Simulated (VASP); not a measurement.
SiO2, 12 atoms in the cell. It takes space group P4_32_12 (No. 96, tetragonal). The conventional cell has a = 5.103 Å, b = 5.103 Å, c = 7.053 Å, α = 90.00°, β = 90.00°, γ = 90.00°. Within 2.2 Å of Si (site symmetry 2) lie 4 O at 1.62 Å. Within 2.2 Å of O (site symmetry 1) lie 2 Si at 1.62 Å.  This cell differs from its parent crystal: biaxial strain in the a-b plane: +1.5 %, then relaxed in part.

```yaml
Program: VASP 6.6.1
Task: single point
Functional: PBEsol
Potentials_or_basis: VASP PAW PBE potentials, release 64 (Si, O)
Cutoff: 520 eV
k_mesh: 6 × 6 × 4
Occupations: gaussian, width 0.02 eV
Spin: no spin polarisation
Dipole_correction: no
Further_INCAR_settings: ALGO = Normal; EDIFF = 1e-06; NBANDS = 44
```

Potentials or basis: VASP PAW PBE potentials, release 64 (Si, O).

Launch:

```sh
$ cat potpaw_PBE.64/Si/POTCAR potpaw_PBE.64/O/POTCAR > POTCAR
$ mpirun -np 1 vasp_std > vasp.out
```

Hardware: 1 thread of Intel(R) Xeon(R) Platinum 8259CL CPU @ 2.50GHz (Skylake/Cascade Lake) (shared host).

Q: Estimate the wall time of this run.

A: Run time: 3.1 min on 1 thread of Intel(R) Xeon(R) Platinum 8259CL CPU @ 2.50GHz (Skylake/Cascade Lake) (shared host), peak memory 0.37 GiB. Counts: scf iterations 14, k points 30.
